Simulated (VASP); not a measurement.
Runs of VASP 6.6.1 on Nb. The structure is that of space group Im-3m (No. 229), or close to it. The cells are those of the table. 

| task | cell | k mesh | smearing | gap on the mesh (eV) | pressure (GPa) | relaxed volume (Å³/atom) |
| --- | --- | --- | --- | --- | --- | --- |
| single point | a = 2.869 Å, angles 109.5°, 1 atom | 16 × 16 × 16 | fermi-dirac 0.15 eV | none | -0.4 | - |
| relaxation of cell and atoms | relaxed from a = 2.868 Å, angles 109.5°, 1 atom | 16 × 16 × 16 | fermi-dirac 0.15 eV | none | 0.0 | (a) |
| single point | a = 2.868 Å, angles 109.5°, 1 atom | 14 × 14 × 14 | gaussian 0.1 eV | none | -0.4 | - |
| relaxation of cell and atoms | relaxed from a = 2.873 Å, angles 109.5°, 1 atom | 14 × 14 × 14 | gaussian 0.1 eV | none | 0.0 | 18.13 |

Alike in all rows: level PBE; potentials or basis VASP PAW PBE potentials, release 64 (Nb_sv); no spin polarisation; cutoff (eV) 500.

Task: Fill in the values left out.

Result: (a) 18.14.

A k mesh can miss the band edges, and the runs leave out spin-orbit coupling on Nb.

A gap of «none» marks levels without a gap at the run's occupations.

Wall-clock times: PBE single point (2 runs), 16 to 33 s each; PBE cell relaxation (2 runs), 31 to 54 s each. They ran on one MPI rank of AMD EPYC (Zen 3) or Intel Xeon 8481C. Launch command: `mpirun -np 1 vasp_std > vasp.out`. Each time covers all that its run computed. The hosts were shared with other jobs.
